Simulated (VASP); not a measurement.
# ZrCu (P2_1/m) in VASP: single point with LDA

Aim: the single point of ZrCu with LDA.

Program: VASP 6.6.1. These are calculated values, not measurements. Logs are shortened: lines on timing, memory, paths and dates and some standing lists are left out, and cuts for length are marked.

### 1 The cell of the first run

It takes space group P2_1/m (No. 11, monoclinic). Conventional cell: a = 3.242 Å, b = 4.138 Å, c = 5.510 Å, α = 90.00°, β = 105.91°, γ = 90.00°. Zr (site symmetry m) has 7 Cu at 2.76 to 2.95 Å and 6 Zr at 3.24 to 3.37 Å within 3.6 Å. Within 3.3 Å of Cu (site symmetry m) lie 4 Cu at 2.53 to 3.24 Å and 7 Zr at 2.76 to 2.95 Å.

### 2 Single point, LDA

File INCAR:

```
PREC     = Accurate       # precision mode
ENCUT    = 600            # plane-wave cutoff, eV
EDIFF    = 1E-6           # SCF threshold, eV
ISMEAR   = 1              # smearing method
SIGMA    = 0.1            # smearing width, eV
LREAL    = False          # projectors in reciprocal space
LASPH    = True           # aspherical terms in the spheres
NELM     = 120            # most SCF steps
ALGO     = Normal         # electronic algorithm
ISIF     = 2              # what is computed and relaxed
LWAVE    = False          # write WAVECAR
LCHARG   = False          # write CHGCAR
GGA      = CA             # functional
NBANDS   = 31             # bands
GGA_COMPAT= False
```

File KPOINTS:

```
Automatic mesh
0
Gamma
  7 6 5
```

File POSCAR:

```
ZrCu
1.0
    3.2421890000      0.0000000000      0.0000000000
    0.0000000000      4.1382160000      0.0000000000
   -1.5103620000      0.0000000000      5.2984990000
Zr Cu
2 2
Direct
    0.3525980000      0.7500000000      0.1936750000
    0.6474020000      0.2500000000      0.8063250000
    0.0592170000      0.7500000000      0.6376970000
    0.9407830000      0.2500000000      0.3623030000
```

Potentials or basis: VASP PAW LDA potentials, release 64 (Zr_sv, Cu).

Run with:

```console
$ cat potpaw_LDA.64/Zr_sv/POTCAR potpaw_LDA.64/Cu/POTCAR > POTCAR
$ mpirun -np 1 vasp_std > vasp.out
```

OUTCAR:

```text
PREC = Accurate
   ENCUT = 600
   EDIFF = 1E-6
   ISMEAR = 1
   LREAL = False
   LASPH = True
   NELM = 120
   ISIF = 2
   GGA = CA

 ion  position               nearest neighbor table
   1  0.353  0.750  0.194-   4 2.76   4 2.76   4 2.79   4 2.79   3 2.86   3 2.86   3 2.95   2 3.30
                             2 3.30   2 3.37   2 3.37   2 3.85   2 3.85
   2  0.647  0.250  0.806-   3 2.76   3 2.76   3 2.79   3 2.79   4 2.86   4 2.86   4 2.95   1 3.30
                             1 3.30   1 3.37   1 3.37   1 3.85   1 3.85
   3  0.059  0.750  0.638-   4 2.53   4 2.53   2 2.76   2 2.76   2 2.79   2 2.79   1 2.86   1 2.86
                             1 2.95
   4  0.941  0.250  0.362-   3 2.53   3 2.53   1 2.76   1 2.76   1 2.79   1 2.79   2 2.86   2 2.86
                             2 2.95

  LATTYP: Found a simple monoclinic cell.
 ALAT       =     3.2421890000
 B/A-ratio  =     1.2763648264
 C/A-ratio  =     1.6993343238
 COS(beta)  =    -0.2741346248

  Lattice vectors:

 A1 = (   3.2421890000,   0.0000000000,   0.0000000000)
 A2 = (   0.0000000000,   4.1382160000,   0.0000000000)
 A3 = (  -1.5103620000,   0.0000000000,   5.2984990000)

Analysis of symmetry for initial positions (statically):
=====================================================================
 Subroutine PRICEL returns:
 Original cell was already a primitive cell.

 Routine SETGRP: Setting up the symmetry group for a
 simple monoclinic supercell.

 Subroutine GETGRP returns: Found  4 space group operations
 (whereof  2 operations were pure point group operations)
 out of a pool of  4 trial point group operations.

The static configuration has the point symmetry S_2 .
 The point group associated with its full space group is C_2h.

Analysis of symmetry for dynamics (positions and initial velocities):
=====================================================================
 Subroutine PRICEL returns:
 Original cell was already a primitive cell.

 Routine SETGRP: Setting up the symmetry group for a
 simple monoclinic supercell.

 Subroutine GETGRP returns: Found  4 space group operations
 (whereof  2 operations were pure point group operations)
 out of a pool of  4 trial point group operations.

The dynamic configuration has the point symmetry S_2 .
 The point group associated with its full space group is C_2h.

 Subroutine INISYM returns: Found  4 space group operations
 (whereof  2 operations are pure point group operations),
 and found     1 'primitive' translations

----------------------------------------------------------------------------------------

                                     Primitive cell

  volume of cell :      71.0893

  direct lattice vectors                    reciprocal lattice vectors
     3.242189000  0.000000000  0.000000000     0.308433592  0.000000000  0.087920443
     0.000000000  4.138216000  0.000000000     0.000000000  0.241650025  0.000000000
    -1.510362000  0.000000000  5.298499000     0.000000000  0.000000000  0.188732696

  length of vectors
     3.242189000  4.138216000  5.509563052     0.320719948  0.241650025  0.188732696

  position of ions in fractional coordinates (direct lattice)
     0.352598000  0.750000000  0.193675000
     0.647402000  0.250000000  0.806325000
     0.059217000  0.750000000  0.637697000
     0.940783000  0.250000000  0.362303000

  ion indices of the primitive-cell ions
   primitive index   ion index
                 1           1
                 2           2
                 3           3
                 4           4

----------------------------------------------------------------------------------------

 KPOINTS: Automatic mesh

Automatic generation of k-mesh.
 Grid dimensions read from file:
 generate k-points for:    7    6    5

 Generating k-lattice:

  Cartesian coordinates                     Fractional coordinates (reciprocal lattice)
     0.044061942  0.000000000  0.012560063     0.142857143  0.000000000 -0.000000000
     0.000000000  0.040275004  0.000000000     0.000000000  0.166666667  0.000000000
     0.000000000  0.000000000  0.037746539     0.000000000  0.000000000  0.200000000

  Length of vectors
     0.045817135  0.040275004  0.037746539

  Shift w.r.t. Gamma in fractional coordinates (k-lattice)
     0.000000000  0.000000000  0.000000000

 Subroutine IBZKPT returns following result:
 ===========================================

 Found     72 irreducible k-points:

 Following reciprocal coordinates:
            Coordinates               Weight
  0.000000  0.000000  0.000000      1.000000
  0.142857  0.000000  0.000000      2.000000
  0.285714  0.000000  0.000000      2.000000
  0.428571  0.000000  0.000000      2.000000
  0.000000  0.166667  0.000000      2.000000
  0.142857  0.166667  0.000000      4.000000
[... 16 lines left out ...]
 -0.142857  0.000000  0.200000      2.000000
  0.000000  0.166667  0.200000      4.000000
 [... further k-points ...]
   k-points           NKPTS =     72   k-points in BZ     NKDIM =     72   number of bands    NBANDS=     31
   number of dos      NEDOS =    301   number of ions     NIONS =      4
   total plane-waves  NPLWV =  48384
   dimension x,y,z NGX =    28 NGY =   36 NGZ =   48
   dimension x,y,z NGXF=    56 NGYF=   72 NGZF=   96
   ions per type =               2   2
   NGX,Y,Z   is equivalent  to a cutoff of  14.36, 14.46, 14.48 a.u.
   NGXF,Y,Z  is equivalent  to a cutoff of  28.71, 28.92, 28.97 a.u.
 SYSTEM =  unknown system
   PREC   = accura    normal or accurate (medium, high low for compatibility)
   ISTART =      0    job   : 0-new  1-cont  2-samecut
   ICHARG =      2    charge: 1-file 2-atom 10-const
   ISPIN  =      1    spin polarized calculation?
   LNONCOLLINEAR =      F non collinear calculations
   LSORBIT =      F    spin-orbit coupling
   LASPH  =      T    aspherical Exc in radial PAW
   ENCUT  =  600.0 eV  44.10 Ry    6.64 a.u.   6.48  8.27 11.00*2*pi/ulx,y,z
   NELM   =    120;   NELMIN=  2; NELMDL= -5     # of ELM steps
   EDIFF  = 0.1E-05   stopping-criterion for ELM
   LREAL  =      F    real-space projection
   EDIFFG = 0.1E-04   stopping-criterion for IOM
   NSW    =      0    number of steps for IOM
   IBRION =     -1    ionic relax: 0-MD 1-quasi-New 2-CG
   NFREE  =      0    steps in history (QN), initial steepest desc. (CG)
   ISIF   =      2    stress and relaxation
   ISYM   =      2    0-nonsym 1-usesym 2-fastsym
   POTIM  = 0.5000    time-step for ionic-motion
   TEBEG  =    0.0;   TEEND  =   0.0 temperature during run
   PSTRESS=    0.0 pullay stress
   NELECT =      46.0000    total number of electrons
   NUPDOWN=      -1.0000    fix difference up-down
   EMIN   =  10.00;   EMAX   =-10.00  energy-range for DOS
   EFERMI =   0.00;   METHOD = LEGACY
   ISMEAR =     1;   SIGMA  =   0.10  broadening in eV -4-tet -1-fermi 0-gaus
   EFERMI_NEDOS =   21; number of points for ismear=-14 and -15
   IALGO  =     38    algorithm
   IMIX   =      4    mixing-type and parameters
     AMIX     =   0.40;   BMIX     =  1.00
     AMIX_MAG =   1.60;   BMIX_MAG =  1.00
  volume/ion in A,a.u.               =      17.77       119.93
  Fermi-wavevector in a.u.,A,eV,Ry     =   1.415987  2.675828 27.279950  2.005020
  Thomas-Fermi vector in A             =   2.537369
   LORBIT       =      0    0 simple, 1 ext, 2 COOP (PROOUT), +10 PAW based schemes
   GGA     = CA    functional components
   LHFCALC =     F    Hartree Fock is set to
   AEXX    =    0.0000 exact exchange contribution
   IVDW    =     0    specifies the selected vdW correction
   LEPSILON=     F    determine dielectric tensor
   LRPA    =     F    only Hartree local field effects (RPA)
 non-spin polarized calculation
 Methfessel and Paxton  Order N= 1 SIGMA  =   0.10
  energy-cutoff  :      600.00
  volume of cell :       71.09
 maximum number of plane-waves:      2400
 NGX is ok and might be reduce to    28
   NGX = 13   NGY = 17   NGZ = 21

 number of electron      46.0000009 magnetization

 Free energy of the ion-electron system (eV)
  ---------------------------------------------------
  ext. energy  EPLUGINS =         0.00000000
  ---------------------------------------------------
  free energy    TOTEN  =       -28.38465104 eV

  energy without entropy =      -28.38607345  energy(sigma->0) =      -28.38512517

 E-fermi :   8.1101     XC(G=0): -11.8461

 val. band max:        8.1094217344   @ k =   0.4286   0.3333   0.2000
 cond. band min:       8.1223468393   @ k =  -0.1429   0.5000   0.2000
 fundamental gap:      0.0129251049
 Fermi energy:         8.1100657567

 k-point     1 :       0.0000    0.0000    0.0000
  band No.  band energies     occupation
      1     -40.4563      2.00000
      2     -40.3926      2.00000
      3     -18.7486      2.00000
      4     -18.7303      2.00000
      5     -18.4838      2.00000
      6     -18.4616      2.00000
[... 23 lines left out ...]
     30      11.6219      0.00000
     31      12.0576      0.00000

 k-point     2 :       0.1429    0.0000    0.0000
  band No.  band energies     occupation
      1     -40.4454      2.00000
      2     -40.3878      2.00000
      3     -18.7330      2.00000
      4     -18.7094      2.00000
      5     -18.5290      2.00000
      6     -18.4859      2.00000
[... 23 lines left out ...]
     30      11.9231      0.00000
     31      13.5014      0.00000

 k-point     3 :       0.2857    0.0000    0.0000
  band No.  band energies     occupation
      1     -40.4193      2.00000
      2     -40.3784      2.00000
      3     -18.7416      2.00000
      4     -18.7035      2.00000
      5     -18.6563      2.00000
      6     -18.5477      2.00000
[... 23 lines left out ...]
     30      12.0664      0.00000
     31      13.8730      0.00000

 k-point     4 :       0.4286    0.0000    0.0000
  band No.  band energies     occupation
      1     -40.3940      2.00000
      2     -40.3751      2.00000
      3     -18.8546      2.00000
      4     -18.8412      2.00000
      5     -18.5967      2.00000
      6     -18.5492      2.00000
[... 635 lines left out ...]
     30      12.1561      0.00000
     31      13.8767      0.00000

 k-point    23 :      -0.1429    0.0000    0.2000
  band No.  band energies     occupation
      1     -40.4447      2.00000
      2     -40.3884      2.00000
      3     -18.7252      2.00000
      4     -18.7068      2.00000
      5     -18.5363      2.00000
      6     -18.4886      2.00000
[... 23 lines left out ...]
     30      11.8135      0.00000
     31      13.7607      0.00000

 k-point    24 :       0.0000    0.1667    0.2000
  band No.  band energies     occupation
      1     -40.4501      2.00000
      2     -40.3978      2.00000
      3     -18.7585      2.00000
      4     -18.7176      2.00000
      5     -18.5101      2.00000
      6     -18.4637      2.00000
[... 23 lines left out ...]
     30      11.8333      0.00000
     31      12.0218      0.00000

 [... further k-points ...]
[... 5 lines left out ...]
  --------------------------------------------------------------------------------------
  -------------------------------------------------------------------------------------
  Total       -3.8241762     -4.2978263     -4.2492112      0.0000000      0.0000000     -0.0122292
  in kB      -86.1874712    -96.8623731    -95.7667085      0.0000000      0.0000000     -0.2756160
  external PRESSURE =     -92.9388510 kB  Pullay stress =       0.0000000 kB

 VOLUME and BASIS-vectors are now :
 -----------------------------------------------------------------------------
  energy-cutoff  :      600.00
  volume of cell :       71.09
      direct lattice vectors                 reciprocal lattice vectors
     3.242189000  0.000000000  0.000000000     0.308433592  0.000000000  0.087920443
     0.000000000  4.138216000  0.000000000     0.000000000  0.241650025  0.000000000
    -1.510362000  0.000000000  5.298499000     0.000000000  0.000000000  0.188732696

 POSITION                                       TOTAL-FORCE (eV/Angst)
 -----------------------------------------------------------------------------------
      0.85067      3.10366      1.02619        -0.044639      0.000000      0.207386
      0.88116      1.03455      4.27231         0.044639      0.000000     -0.207386
     -0.77116      3.10366      3.37884         0.090380      0.000000      0.018136
      2.50299      1.03455      1.91966        -0.090380      0.000000     -0.018136
 -----------------------------------------------------------------------------------
    total drift:                                0.000000      0.000000     -0.000000

  FREE ENERGIE OF THE ION-ELECTRON SYSTEM (eV)
  ---------------------------------------------------
  free  energy   TOTEN  =       -28.3846510361 eV

  energy  without entropy=      -28.3860734471  energy(sigma->0) =      -28.38512517
```

It took 3 min on 1 thread of Intel Xeon (Emerald Rapids), shared host; peak memory 0.3 GiB.

Results:

```yaml
Free_energy: -28.3847 eV
Pressure: -9.3 GPa
Largest_force: 0.212 eV/Å
Band_gap_on_the_k_mesh: zero (bands 23 and 24 overlap by 0.76 eV)
```

Forces in eV/Å, atoms in the order of the input:
```
Zr  -0.045  0.000  0.207
Zr   0.045  0.000 -0.207
Cu   0.090  0.000  0.018
Cu  -0.090  0.000 -0.018
```

Stress tensor (GPa, compression positive):
```
-8.62  0.00 -0.03
 0.00 -9.69  0.00
-0.03  0.00 -9.58
```

Levels at points of the mesh, in eV from the Fermi level:
| k point | band 21 | band 22 | band 23 | band 24 | band 25 | band 26 |
| --- | --- | --- | --- | --- | --- | --- |
| (0.00, 0.00, 0.00) | -0.78 | -0.68 | -0.20 | 0.64 | 2.32 | 2.32 |
| (0.00, 0.50, 0.00) | -0.79 | -0.79 | 0.06 | 0.06 | 1.40 | 1.40 |

Caveat: the cell stands under tension.
